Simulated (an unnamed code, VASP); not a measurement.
# One calculation of InGaAs2, two programs

```
In Ga As
1.0
     4.20089    0.00000    0.00000
     0.00000    4.20089    0.00000
     0.00000    0.00000    5.98582
In Ga As
1 1 2
Direct
  0.00000 0.00000 0.50000
  0.50000 0.50000 0.00000
  0.50000 0.00000 0.76944
  0.00000 0.50000 0.23056
```

Alike in both runs: task single point; functional r2SCAN; k mesh 8 × 8 × 6; occupations gaussian, width 0.01 eV; no spin polarisation.

|  | VASP | unnamed code |
| --- | --- | --- |
| version | VASP 6.6.1 | unnamed code |
| potentials or method | VASP PAW PBE potentials, release 64 (In_d, Ga_d, As), cutoff 520 eV | scalar-relativistic, plane waves, PAW |
| valence electrons in the cell | 36 | 56 |

The unnamed code gave:

```
gap on the k mesh at the Fermi level (eV) : 0.09
least direct gap on the mesh (eV)         : 0.09
pressure (GPa)                            : -2.0
```

Which values does VASP return?

gap on the k mesh at the Fermi level (eV): 0.08; least direct gap on the mesh (eV): 0.08; pressure (GPa): -2.0.

VASP's potentials were made for PBE, not for r2SCAN. With one functional, cell and mesh, what is left measures potentials, basis and numerics. VASP's potentials hold 36 valence electrons a cell and the unnamed code's 56, so a difference there can come from the potentials and not from the codes.

How long it took:

- unnamed code: 145 s of wall time on 1 thread of an AMD EPYC (Zen 3), started by `dft run input.yaml --threads 1 --pin off --max-ram 2560MiB --backend cpu --events-out ev --progress --plain --runs-dir out`.

Each run was timed once on a shared host, so it is rough. A run may also have computed things that aren't shown. The unnamed code was a development build. These times show the scale of the cost.
